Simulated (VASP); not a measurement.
Input of a VASP 6.6.1 run:

File INCAR:

```
SYSTEM = Sn3As
PREC = Accurate ; ENCUT = 500
EDIFF = 1E-6 ; ISMEAR = 0
SIGMA = 0.2 ; LREAL = .False.
LASPH = .True. ; NELM = 120
ALGO = Normal ; ISIF = 2
LWAVE = .False. ; LCHARG = .False.
GGA = PE ; NBANDS = 57
GGA_COMPAT = .False.
```

Contents of KPOINTS:

```
Automatic mesh
0
Gamma
  3 3 3
  0 0 0
```

The input POSCAR:

```
Sn3As
1.0
    5.9346933063      0.0000000000      0.0000000000
    0.0000000000      5.9346933063      0.0000000000
    0.0000000000      0.0000000000      5.9346933063
Sn As
6 2
Direct
    0.2500000000      0.0000000000      0.5000000000
    0.5000000000      0.7500000000      0.0000000000
    0.7500000000      0.0000000000      0.5000000000
    0.5000000000      0.2500000000      0.0000000000
    0.0000000000      0.5000000000      0.7500000000
    0.0000000000      0.5000000000      0.2500000000
    0.0000000000      0.0000000000      0.0000000000
    0.5000000000      0.5000000000      0.5000000000
```

Potentials or basis: VASP PAW PBE potentials, release 64 (Sn_d, As).

Command:

```console
$ cat potpaw_PBE.64/Sn_d/POTCAR potpaw_PBE.64/As/POTCAR > POTCAR
$ mpirun -np 1 vasp_std > vasp.out
```

What does it give for the pressure?

-0.3 GPa.

What does it give for the band gap on the k mesh?

Zero (bands 47 and 48 overlap by 0.49 eV).

Caveat: spin-orbit coupling is left out, which moves the levels of the heavy elements.

Time and hardware: the PBE single point behind this (8 atoms in its input) took 45 s (wall time) on one MPI rank of Intel Xeon (Emerald Rapids). The host was shared, so the time is rough.
